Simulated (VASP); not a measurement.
A run of VASP 6.6.1:

The input INCAR:

```
SYSTEM = Si16B
  ALGO = Normal
  EDIFF = 1E-6
  EDIFFG = -0.08
  ENCUT = 520
  GGA = PE
  IBRION = 2
  ISIF = 2
  ISMEAR = -1
  ISPIN = 2
  KPAR = 2
  LASPH = .True.
  LCHARG = .False.
  LORBIT = 11
  LREAL = Auto
  LWAVE = .False.
  MAGMOM = 0 0 0 0 0 0 0 0 0 0 0 0 0 0 0 0 1
  NELM = 150
  NSW = 45
  PREC = Accurate
  SIGMA = 0.05
```

The input KPOINTS:

```
k-points
0
Gamma
  2 2 2
  0 0 0
```

POSCAR

```
Si16B
1.0
    0.0000000000      5.4300000000      5.4300000000
    5.4300000000      0.0000000000      5.4300000000
    5.4300000000      5.4300000000      0.0000000000
Si B
16 1
Direct
    0.0000000000      0.0000000000      0.0000000000
    0.1250000000      0.1250000000      0.1250000000
    0.0000000000      0.0000000000      0.5000000000
    0.1250000000      0.1250000000      0.6250000000
    0.0000000000      0.5000000000      0.0000000000
    0.1250000000      0.6250000000      0.1250000000
    0.0000000000      0.5000000000      0.5000000000
    0.1250000000      0.6250000000      0.6250000000
    0.5000000000      0.0000000000      0.0000000000
    0.6250000000      0.1250000000      0.1250000000
    0.5000000000      0.0000000000      0.5000000000
    0.6250000000      0.1250000000      0.6250000000
    0.5000000000      0.5000000000      0.0000000000
    0.6250000000      0.6250000000      0.1250000000
    0.5000000000      0.5000000000      0.5000000000
    0.6250000000      0.6250000000      0.6250000000
    0.3690795000      0.8900696000      0.8666480000
```

Potentials or basis: VASP PAW PBE potentials, release 64 (Si, B).

Launch:

```sh
$ cat potpaw_PBE.64/Si/POTCAR potpaw_PBE.64/B/POTCAR > POTCAR
$ mpirun -np 4 vasp_std > vasp.out
```

Hardware: 4 MPI ranks on Intel(R) Xeon(R) Platinum 8488C (Sapphire Rapids) (shared host).

How long does it take, and how much memory?

Run time: 3.8 min on 4 MPI ranks on Intel(R) Xeon(R) Platinum 8488C (Sapphire Rapids), on a shared host, peak memory 0.47 GiB a rank. Counts: scf iterations 35, k points 8, ion steps 4.
